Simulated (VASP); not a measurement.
Input of a VASP 6.6.1 run:

INCAR

```
PREC = Accurate ; ENCUT = 520
EDIFF = 1E-7 ; ISMEAR = 0
SIGMA = 0.1 ; LREAL = False
LASPH = True ; NELM = 80
ALGO = Fast ; ISIF = 2
LWAVE = False ; LCHARG = False
GGA = PE ; NBANDS = 30
```

The input KPOINTS:

```
Automatic mesh
0
Gamma
  12 12 8
```

Contents of POSCAR:

```
Li3Ta
1.0
    5.7058988899      0.0000000000      0.0000000000
   -2.8529494449      4.9414533901      0.0000000000
    0.0000000000      0.0000000000      4.5100145253
Li Ta
6 2
Direct
    0.8349083537      0.6698167075      0.2500000000
    0.1650916463      0.8349083537      0.7500000000
    0.3301832925      0.1650916463      0.2500000000
    0.1650916463      0.3301832925      0.7500000000
    0.8349083537      0.1650916463      0.2500000000
    0.6698167075      0.8349083537      0.7500000000
    0.3333333333      0.6666666667      0.2500000000
    0.6666666667      0.3333333333      0.7500000000
```

Potentials or basis: VASP PAW PBE potentials, release 64 (Li_sv, Ta_pv).

Launch:

```console
$ cat potpaw_PBE.64/Li_sv/POTCAR potpaw_PBE.64/Ta_pv/POTCAR > POTCAR
$ mpirun -np 1 vasp_std > vasp.out
```

Q: Predict the band gap on the k mesh.

A: Zero (bands 20 and 21 overlap by 0.63 eV).

Q: Predict the largest force.

A: 0.003 eV/Å.

Forces in eV/Å, atoms in the order of the input:
```
Li   0.000 -0.003  0.000
Li   0.003 -0.002  0.000
Li   0.003  0.002  0.000
Li   0.000  0.003  0.000
Li  -0.003  0.002  0.000
Li  -0.003 -0.002  0.000
Ta   0.000  0.000  0.000
Ta   0.000  0.000  0.000
```

Caveat: spin-orbit coupling is left out, which moves the levels of the heavy elements.

The PBE single point behind this (8 atoms in its input) took 45 min on one MPI rank of virtual AMD Turin. The host was shared with other jobs.
